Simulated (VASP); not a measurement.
# NaAu7 (Fm-3m) in VASP: a series of runs, part 2 of 2

VASP 6.6.1.

## Step 3: Single point, PBE

This run uses another cell than the first one, of 18.13 Å³/atom.

Input file INCAR:

```
  PREC = Accurate
  ENCUT = 520
  EDIFF = 1E-6
  ISMEAR = 0
  SIGMA = 0.2
  LREAL = False
  LASPH = True
  NELM = 100
  ALGO = Normal
  ISIF = 2
  LWAVE = False
  LCHARG = False
  GGA = PE
  NBANDS = 52
```

Input file KPOINTS:

```
Automatic mesh
0
Gamma
  4 4 4
```

Input file POSCAR:

```
NaAu7
1.0
    0.0000000000      4.1698213534      4.1698213534
    4.1698213534      0.0000000000      4.1698213534
    4.1698213534      4.1698213534      0.0000000000
Na Au
1 7
Direct
    0.0000000000      0.0000000000      1.0000000000
    0.5000000000      0.5000000000      0.5000000000
    1.0000000000      0.5000000000      0.0000000000
    0.5000000000      1.0000000000      0.0000000000
    1.0000000000      0.5000000000      0.5000000000
    0.5000000000      1.0000000000      0.5000000000
    1.0000000000      0.0000000000      0.5000000000
    0.5000000000      0.5000000000      0.0000000000
```

Potentials or basis: VASP PAW PBE potentials, release 64 (Na_pv, Au).

Launch:

```console
cat potpaw_PBE.64/Na_pv/POTCAR potpaw_PBE.64/Au/POTCAR > POTCAR
mpirun -np 1 vasp_std > vasp.out
```

OUTCAR:

```text
PREC = Accurate
   ENCUT = 520
   EDIFF = 1E-6
   ISMEAR = 0
   LREAL = False
   LASPH = True
   NELM = 100
   ISIF = 2
   GGA = PE

 ion  position               nearest neighbor table
   1  0.000  0.000  0.000-   3 2.95   4 2.95   7 2.95   5 2.95   6 2.95   7 2.95   3 2.95   5 2.95
                             8 2.95   4 2.95   6 2.95   8 2.95
   2  0.500  0.500  0.500-   5 2.95   6 2.95   8 2.95   3 2.95   4 2.95   8 2.95   4 2.95   6 2.95
                             7 2.95   3 2.95   5 2.95   7 2.95
   3  0.000  0.500  0.000-   1 2.95   5 2.95   8 2.95   2 2.95   5 2.95   7 2.95   1 2.95   4 2.95
                             7 2.95   2 2.95   4 2.95   8 2.95
   4  0.500  0.000  0.000-   1 2.95   6 2.95   8 2.95   2 2.95   6 2.95   7 2.95   2 2.95   3 2.95
                             8 2.95   1 2.95   3 2.95   7 2.95
   5  0.000  0.500  0.500-   2 2.95   3 2.95   7 2.95   1 2.95   3 2.95   8 2.95   1 2.95   6 2.95
                             7 2.95   2 2.95   6 2.95   8 2.95
   6  0.500  0.000  0.500-   2 2.95   4 2.95   7 2.95   1 2.95   4 2.95   8 2.95   2 2.95   5 2.95
                             8 2.95   1 2.95   5 2.95   7 2.95
   7  0.000  0.000  0.500-   1 2.95   5 2.95   6 2.95   1 2.95   3 2.95   4 2.95   2 2.95   3 2.95
                             5 2.95   2 2.95   4 2.95   6 2.95
   8  0.500  0.500  0.000-   2 2.95   3 2.95   4 2.95   2 2.95   5 2.95   6 2.95   1 2.95   4 2.95
                             6 2.95   1 2.95   3 2.95   5 2.95

  LATTYP: Found a face centered cubic cell.
 ALAT       =     8.3396427068

  Lattice vectors:

 A1 = (   0.0000000000,   4.1698213534,   4.1698213534)
 A2 = (   4.1698213534,   0.0000000000,   4.1698213534)
 A3 = (   4.1698213534,   4.1698213534,   0.0000000000)

Analysis of symmetry for initial positions (statically):
=====================================================================
 Subroutine PRICEL returns:
 Original cell was already a primitive cell.

 Routine SETGRP: Setting up the symmetry group for a
 face centered cubic supercell.

 Subroutine GETGRP returns: Found 48 space group operations
[... 138 lines left out ...]
   LHFCALC =     F    Hartree Fock is set to
   AEXX    =    0.0000 exact exchange contribution
   IVDW    =     0    specifies the selected vdW correction
   LEPSILON=     F    determine dielectric tensor
   LRPA    =     F    only Hartree local field effects (RPA)
 non-spin polarized calculation
 Gauss-broadening in eV      SIGMA  =   0.20
  energy-cutoff  :      520.00
  volume of cell :      145.00
 maximum number of plane-waves:      3928
 NGX is ok and might be reduce to    48

 number of electron      84.0000014 magnetization

 Free energy of the ion-electron system (eV)
  ---------------------------------------------------
  ext. energy  EPLUGINS =         0.00000000
  ---------------------------------------------------
  free energy    TOTEN  =       -24.42967445 eV

  energy without entropy =      -24.34798445  energy(sigma->0) =      -24.38882945

 E-fermi :   7.6757     XC(G=0): -11.8887

 val. band max:        7.5463853603   @ k =   0.5000   0.2500   0.0000
 cond. band min:       7.7595364395   @ k =   0.5000   0.5000   0.0000
 fundamental gap:      0.2131510793
 Fermi energy:         7.6757302328

 k-point     1 :       0.0000    0.0000    0.0000
  band No.  band energies     occupation
      1     -15.7572      2.00000
      2     -15.7572      2.00000
      3     -15.7572      2.00000
      4      -1.1759      2.00000
      5       1.0720      2.00000
      6       1.0720      2.00000
[... 429 lines left out ...]
     51      14.9431      0.00000
     52      15.1718      0.00000

------------------------ aborting loop because EDIFF is reached ----------------------------------------

  FORCE on cell =-STRESS in cart. coord.  units (eV):
  Direction    XX          YY          ZZ          XY          YZ          ZX
  --------------------------------------------------------------------------------------
  -------------------------------------------------------------------------------------
  Total        0.4480077      0.4480077      0.4480077      0.0000000     -0.0000000      0.0000000
  in kB        4.9500967      4.9500967      4.9500967      0.0000000     -0.0000000      0.0000000
  external PRESSURE =       4.9500967 kB  Pullay stress =       0.0000000 kB

 VOLUME and BASIS-vectors are now :
 -----------------------------------------------------------------------------
  energy-cutoff  :      520.00
  volume of cell :      145.00
      direct lattice vectors                 reciprocal lattice vectors
     0.000000000  4.169821353  4.169821353    -0.119909214  0.119909214  0.119909214
     4.169821353  0.000000000  4.169821353     0.119909214 -0.119909214  0.119909214
     4.169821353  4.169821353  0.000000000     0.119909214  0.119909214 -0.119909214

 POSITION                                       TOTAL-FORCE (eV/Angst)
 -----------------------------------------------------------------------------------
      0.00000      0.00000      0.00000         0.000000      0.000000     -0.000000
      4.16982      4.16982      4.16982         0.000000      0.000000      0.000000
      2.08491      0.00000      2.08491         0.000000      0.000000      0.000000
      0.00000      2.08491      2.08491         0.000000      0.000000     -0.000000
      4.16982      2.08491      2.08491        -0.000000      0.000000     -0.000000
      2.08491      4.16982      2.08491        -0.000000     -0.000000      0.000000
      2.08491      2.08491      0.00000         0.000000     -0.000000      0.000000
      2.08491      2.08491      4.16982         0.000000     -0.000000     -0.000000
 -----------------------------------------------------------------------------------
    total drift:                                0.000000      0.000000      0.000000

  FREE ENERGIE OF THE ION-ELECTRON SYSTEM (eV)
  ---------------------------------------------------
  free  energy   TOTEN  =       -24.4296744497 eV

  energy  without entropy=      -24.3479844492  energy(sigma->0) =      -24.38882945
```

It took 40 s on 1 thread of AMD EPYC 9R45 (Zen 5), shared host; peak memory 0.29 GiB.

What came out:

```yaml
Free_energy: -24.4297 eV
Pressure: 0.5 GPa
Band_gap_on_the_k_mesh: zero (bands 42 and 43 overlap by 0.89 eV)
```

Caveat: spin-orbit coupling is left out, which moves the levels of the heavy elements.

## Step 4: Single point, PBE

This run uses another cell than the first one, of 18.13 Å³/atom.

Input file INCAR:

```
PREC = Accurate
ENCUT = 520
EDIFF = 1E-6
ISMEAR = -1
SIGMA = 0.15
LREAL = False
LASPH = True
NELM = 100
ALGO = Fast
ISIF = 2
LWAVE = False
LCHARG = False
GGA = PE
NBANDS = 52
```

Input file KPOINTS:

```
regular mesh
0
Gamma
  8 8 8
```

Input file POSCAR:

```
NaAu7
1.0
    0.0000000000      4.1700654021      4.1700654021
    4.1700654021      0.0000000000      4.1700654021
    4.1700654021      4.1700654021      0.0000000000
Na Au
1 7
Direct
    0.0000000000      0.0000000000      0.0000000000
    0.5000000000      0.5000000000      0.5000000000
    0.0000000000      0.5000000000      0.0000000000
    0.5000000000      0.0000000000      0.0000000000
    0.0000000000      0.5000000000      0.5000000000
    0.5000000000      0.0000000000      0.5000000000
    0.0000000000      0.0000000000      0.5000000000
    0.5000000000      0.5000000000      0.0000000000
```

Launch:

```console
cat potpaw_PBE.64/Na_pv/POTCAR potpaw_PBE.64/Au/POTCAR > POTCAR
mpirun -np 1 vasp_std > vasp.out
```

Wall time 2.7 min (1 thread of AMD EPYC 9R45 (Zen 5), shared host); peak memory 0.37 GiB.

It converged, with:

- Free energy: -24.7469 eV
- Pressure: -0.1 GPa
- Band gap on the k mesh: zero (bands 42 and 43 overlap by 0.88 eV)

Levels at points of the mesh, in eV from the Fermi level:
| k point | band 38 | band 39 | band 40 | band 41 | band 42 | band 43 | band 44 | band 45 | band 46 | band 47 |
| --- | --- | --- | --- | --- | --- | --- | --- | --- | --- | --- |
| (0.00, 0.00, 0.00) | -1.71 | -1.71 | -0.68 | -0.34 | -0.34 | -0.34 | 1.60 | 1.60 | 1.60 | 2.25 |
| (0.50, 0.00, 0.00) | -1.91 | -1.91 | -1.91 | 0.54 | 0.54 | 0.94 | 0.97 | 1.22 | 1.22 | 4.61 |
| (0.50, 0.50, 0.00) | -2.91 | -2.57 | -1.71 | -0.93 | -0.31 | -0.31 | 0.06 | 4.43 | 5.05 | 5.30 |

Caveat: spin-orbit coupling is left out, which moves the levels of the heavy elements.

## Step 5: Relaxation of cell and atoms, PBE

This run uses another cell than the first one, of 18.13 Å³/atom.

Input file INCAR:

```
PREC = Accurate
ENCUT = 600
EDIFF = 1E-6
ISMEAR = -1
SIGMA = 0.15
LREAL = F
LASPH = T
NELM = 60
ALGO = Fast
ISIF = 3
LWAVE = F
LCHARG = F
GGA = PE
IBRION = 2
NSW = 80
EDIFFG = -0.001
```

KPOINTS is that of step 4.

POSCAR: that of step 4 with these lines changed.

```diff
@@ -2,5 +2,5 @@
 1.0
-    0.0000000000      4.1700654021      4.1700654021
-    4.1700654021      0.0000000000      4.1700654021
-    4.1700654021      4.1700654021      0.0000000000
+    0.0000000000      4.1698213534      4.1698213534
+    4.1698213534      0.0000000000      4.1698213534
+    4.1698213534      4.1698213534      0.0000000000
 Na Au
```

Launch:

```console
cat potpaw_PBE.64/Na_pv/POTCAR potpaw_PBE.64/Au/POTCAR > POTCAR
mpirun -np 1 vasp_std > vasp.out
```

Wall time 4.8 min (1 thread of AMD EPYC 9R45 (Zen 5), shared host); peak memory 0.42 GiB.

Results (log left out):

| Quantity | Value |
| --- | --- |
| Free energy | -24.7463 eV |
| Relaxed volume | 18.12 Å³/atom |
| Relaxed cell | a = 5.896 Å, b = 5.896 Å, c = 5.896 Å, α = 60.00°, β = 60.00°, γ = 60.00° |
| Space group after relaxing (to 0.1 Å) | Fm-3m (No. 225) |
| Energy gained by relaxing | 0.0 meV/atom |
| Ionic steps | 3 |
| Pressure after relaxing | 0.0 GPa |
| Band gap on the k mesh | zero (bands 42 and 43 overlap by 0.88 eV) |

Final structure:
```cif
data_structure
_symmetry_space_group_name_H-M 'P 1'
_symmetry_Int_Tables_number 1
_cell_length_a 5.8959
_cell_length_b 5.8959
_cell_length_c 5.8959
_cell_angle_alpha 60.000
_cell_angle_beta 60.000
_cell_angle_gamma 60.000
_cell_volume 144.92
loop_
_atom_site_label
_atom_site_type_symbol
_atom_site_fract_x
_atom_site_fract_y
_atom_site_fract_z
_atom_site_occupancy
Na1 Na 0.00000 0.00000 0.00000 1
Au1 Au 0.50000 0.50000 0.50000 1
Au2 Au 0.00000 0.50000 0.00000 1
Au3 Au 0.50000 0.00000 0.00000 1
Au4 Au 0.00000 0.50000 0.50000 1
Au5 Au 0.50000 0.00000 0.50000 1
Au6 Au 0.00000 0.00000 0.50000 1
Au7 Au 0.50000 0.50000 0.00000 1
```

Levels at points of the mesh, in eV from the Fermi level:
```
           k point  band 38  band 39  band 40  band 41  band 42  band 43  band 44  band 45  band 46  band 47
(0.00, 0.00, 0.00)    -1.71    -1.71    -0.68    -0.34    -0.34    -0.34     1.60     1.60     1.60     2.25
(0.50, 0.00, 0.00)    -1.91    -1.91    -1.91     0.54     0.54     0.94     0.97     1.22     1.22     4.62
(0.50, 0.50, 0.00)    -2.91    -2.58    -1.71    -0.93    -0.31    -0.31     0.06     4.43     5.05     5.30
```

Caveat: spin-orbit coupling is left out, which moves the levels of the heavy elements.

## Step 6: The runs side by side

```csv
task,cell,k mesh,cutoff (eV),smearing,gap on the mesh (eV),pressure (GPa)
single point,"a = 5.886 Å, angles 60.0°, 8 atoms",4 × 4 × 4,520,gaussian 0.1 eV,none,1.3
single point,"a = 5.897 Å, angles 60.0°, 8 atoms",4 × 4 × 4,520,gaussian 0.2 eV,none,0.5
single point,"a = 5.897 Å, angles 60.0°, 8 atoms",8 × 8 × 8,520,fermi-dirac 0.15 eV,none,-0.1
relaxation of cell and atoms,"relaxed from a = 5.897 Å, angles 60.0°, 8 atoms",8 × 8 × 8,600,fermi-dirac 0.15 eV,none,0.0
```

Alike in all rows: level PBE; potentials or basis VASP PAW PBE potentials, release 64 (Na_pv, Au); no spin polarisation.

Caveats: spin-orbit coupling is left out, which moves the levels of the heavy elements.

Total energies depend on the potentials used, so only differences within one code and one set of settings carry meaning.

The gap in the log of VASP goes by the Fermi energy; the results here count the filled bands.